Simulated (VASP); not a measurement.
A run of VASP 6.6.1:

POSCAR

```
Sn
1.0
    0.0000000000      2.4111428816      2.4111428816
    2.4111428816      0.0000000000      2.4111428816
    2.4111428816      2.4111428816      0.0000000000
Sn
1
Direct
    0.0000000000      0.0000000000      0.0000000000
```

Contents of INCAR.step1:

```
PREC = Accurate
ENCUT = 520
EDIFF = 1E-5
ISMEAR = -1
SIGMA = 0.1
LREAL = F
LASPH = T
NELM = 60
ALGO = Normal
ISIF = 2
LWAVE = T
LCHARG = F
NBANDS = 13
GGA = PE
```

INCAR.step2

```
PREC = Accurate
ENCUT = 520
EDIFF = 1E-6
ISMEAR = -1
SIGMA = 0.1
LREAL = F
LASPH = T
NELM = 60
ALGO = Normal
ISIF = 2
LWAVE = F
LCHARG = F
GGA = PE
LHFCALC = T
HFSCREEN = 0.2079
PRECFOCK = Normal
NBANDS = 13
ISTART = 1
```

File KPOINTS:

```
Automatic mesh
0
Gamma
  6 6 6
```

Potentials or basis: VASP PAW PBE potentials, release 64 (Sn_d).

Run with:

```sh
$ cat potpaw_PBE.64/Sn_d/POTCAR > POTCAR
$ cp INCAR.step1 INCAR
$ mpirun -np 1 vasp_std > vasp.out
$ cp INCAR.step2 INCAR
$ mpirun -np 1 vasp_std > vasp.out
```

Hardware: 1 thread of Intel(R) Xeon(R) Platinum 8375C CPU @ 2.90GHz (Ice Lake), with other jobs on the host.

**Question.** Estimate the wall time of this run.

**Answer.** It took 36 min on 1 thread of Intel(R) Xeon(R) Platinum 8375C CPU @ 2.90GHz (Ice Lake), on a shared host, peak memory 0.26 GiB. Counts: k points 16.
